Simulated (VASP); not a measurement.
NbH8:

```xyz
9
Lattice="-3.3979 3.3979 1.5931 3.3979 -3.3979 1.5931 3.3979 3.3979 -1.5931" Properties=species:S:1:pos:R:3 pbc="T T T"
Nb    0.0000    0.0000    0.0000
H     2.2630    2.2630    0.0000
H     1.1349   -1.1349    1.5931
H     1.1349    1.1349    1.5931
H    -1.1349    1.1349    1.5931
H     2.2223    0.0000    0.0000
H     0.0000    2.2223    0.0000
H     4.5736    0.0000    0.0000
H     0.0000    4.5736    0.0000
```

The cell was generated, and may not be a known phase.

- Program: VASP 6.6.1
- Task: relaxation of cell and atoms
- Functional: PBE
- Potentials or basis: VASP PAW PBE potentials, release 64 (Nb_sv, H)
- Cutoff: 600 eV
- k mesh: 6 × 6 × 6
- Occupations: gaussian, width 0.1 eV
- Spin: no spin polarisation

At the start: pressure -23.5 GPa; volume 8.18 Å³/atom.

Question: Where does the relaxation end?

Answer: Over 20 steps the energy falls by 319.6 meV/atom and the volume is 8.37 Å³/atom (+2.3 %); space group I4/mmm (No. 139, to 0.1 Å) before and after.

The path:
```csv
step,energy change (eV),largest force (eV/Å),pressure (GPa),volume (Å³)
1,0.0000,1.3251,-23.54,73.58
2,-2.0308,0.8945,-13.84,61.51
3,-2.5701,0.3015,0.92,54.10
4,-2.5711,0.2515,2.09,53.65
5,-2.6001,0.2097,2.32,54.18
6,-2.6626,0.0521,3.03,55.78
7,-2.6623,0.3765,5.21,59.08
8,-2.6844,0.1412,4.03,57.40
9,-2.7064,0.1020,3.05,58.31
10,-2.7454,0.0846,0.88,60.64
11,-2.7648,0.2703,-2.63,65.47
12,-2.7932,0.2676,-2.32,66.76
13,-2.8475,0.2004,-0.83,70.62
14,-2.8176,0.3420,3.08,78.32
15,-2.8570,0.2589,0.82,73.39
16,-2.8728,0.0847,-0.26,75.40
17,-2.8734,0.0438,-0.50,75.89
18,-2.8753,0.0449,-0.06,75.51
19,-2.8755,0.0453,0.15,75.34
20,-2.8763,0.0118,-0.10,75.30
```

Final structure:
```yaml
crystal:
  lattice:
    - [-3.64643, 3.64643, 1.41583]
    - [3.64643, -3.64643, 1.41583]
    - [3.64643, 3.64643, -1.41583]
  atoms:
    - { symbol: Nb, position: [0.00000, 0.00000, 0.00000] }
    - { symbol: H, position: [0.36445, 0.36445, 0.72891] }
    - { symbol: H, position: [0.36445, 0.63555, 0.00000] }
    - { symbol: H, position: [0.63555, 0.63555, 0.27109] }
    - { symbol: H, position: [0.63555, 0.36445, 0.00000] }
    - { symbol: H, position: [0.00000, 0.25280, 0.25280] }
    - { symbol: H, position: [0.25280, 0.00000, 0.25280] }
    - { symbol: H, position: [0.00000, 0.74720, 0.74720] }
    - { symbol: H, position: [0.74720, 0.00000, 0.74720] }
```

Caveat: the k points lie up to 0.40 Å⁻¹ apart in the final cell, too coarse for converged energies and pressures of a metal; an odd number of electrons without spin polarisation forces a metal; a magnetic or distorted state may lie lower.

Timing: the PBE cell relaxation behind this (9 atoms in its input) took 25 min on one MPI rank of virtual AMD Turin. The command was `mpirun -np 1 vasp_std > vasp.out`. The host was shared, so the time is rough.
